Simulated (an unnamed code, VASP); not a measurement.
## NaH: VASP beside the unnamed code

INCAR

```
ALGO     = Normal         # electronic algorithm
EDIFF    = 1E-6           # SCF threshold, eV
EDIFFG   = -0.04          # ionic threshold
ENCUT    = 600            # plane-wave cutoff, eV
GGA      = PE             # functional
IBRION   = 2              # ionic algorithm
ISIF     = 3              # what is computed and relaxed
ISMEAR   = 0              # smearing method
LASPH    = True           # aspherical terms in the spheres
LCHARG   = False          # write CHGCAR
LREAL    = False          # projectors in reciprocal space
LWAVE    = False          # write WAVECAR
NELM     = 100            # most SCF steps
NSW      = 90             # ionic steps
PREC     = Accurate       # precision mode
SIGMA    = 0.1            # smearing width, eV
```

KPOINTS

```
k-points
0
Gamma
  9 9 4
```

The input POSCAR:

```
NaH
1.0
    2.7146067700      0.0000000000      0.0000000000
   -1.3573033800      2.3509184200      0.0000000000
    0.0000000000      0.0000000000      4.6346619200
Na H
1 1
Direct
    0.0000000000      0.0000000000      0.5000000000
    0.0000000000      0.0000000000      0.0000000000
```

Input for the unnamed code:

```yaml
crystal:
  lattice:
    - [2.71460677, 0.0, 0.0]
    - [-1.35730338, 2.35091842, 0.0]
    - [0.0, 0.0, 4.63466192]
  atoms:
    - { symbol: Na, position: [0.0, 0.0, 0.5] }
    - { symbol: H, position: [0.0, 0.0, 0.0] }
basis:
  ecutwfc: 420
kpoints:
  mp_grid: { grid: [9, 9, 4] }
hamiltonian:
  xc: pbe
scf:
  occupations: { method: gaussian, width: 0.1 }
  lower_state_search: "off"
output:
  forces: true
  stress: true
  eigenvalues: true
relax:
  adjacent_minimum: "off"
  f_tol: 0.04
  max_steps: 70
  cell: { stress_tol: 0.4 }
```

Alike in both runs: task relaxation of cell and atoms; functional PBE; k mesh 9 × 9 × 4; occupations gaussian, width 0.1 eV; no spin polarisation.

|  | VASP | unnamed code |
| --- | --- | --- |
| version | VASP 6.6.1 | unnamed code |
| potentials or method | VASP PAW PBE potentials, release 64 (Na_pv, H), cutoff 600 eV | scalar-relativistic, plane waves, PAW |
| valence electrons in the cell | 8 | 10 |

|  | VASP | unnamed code | unnamed code less VASP |
| --- | --- | --- | --- |
| gap on the k mesh at the Fermi level, each at its own relaxed structure (eV) | 2.23 | 2.94 | +0.713 |
| relaxed volume (Å³/atom) | 29.41 | 38.43 | +9.013 |
| relaxed cell length with the largest relative difference (Å) | 4.146 | 4.717 | +0.5710 |

One of these differences is far larger than is usual between the two programs; its cause wasn't traced. VASP's potentials hold 8 valence electrons a cell and the unnamed code's 10, so a difference there can come from the potentials and not from the codes.

Noted on VASP's run: the volume moved by over 15 %.

Time and hardware:

- unnamed code: 22 s of wall time on 1 thread of an Arm Neoverse V2, started by `dft run input.yaml --threads 1 --pin off --max-ram 2048MiB --backend cpu --events-out ev --progress --plain --runs-dir out`.

Each run was timed once on a host shared with other jobs, which can slow it. The unnamed code's time covers its whole relaxation, of 21 steps. The unnamed code was a development build. These times show the scale of the cost.
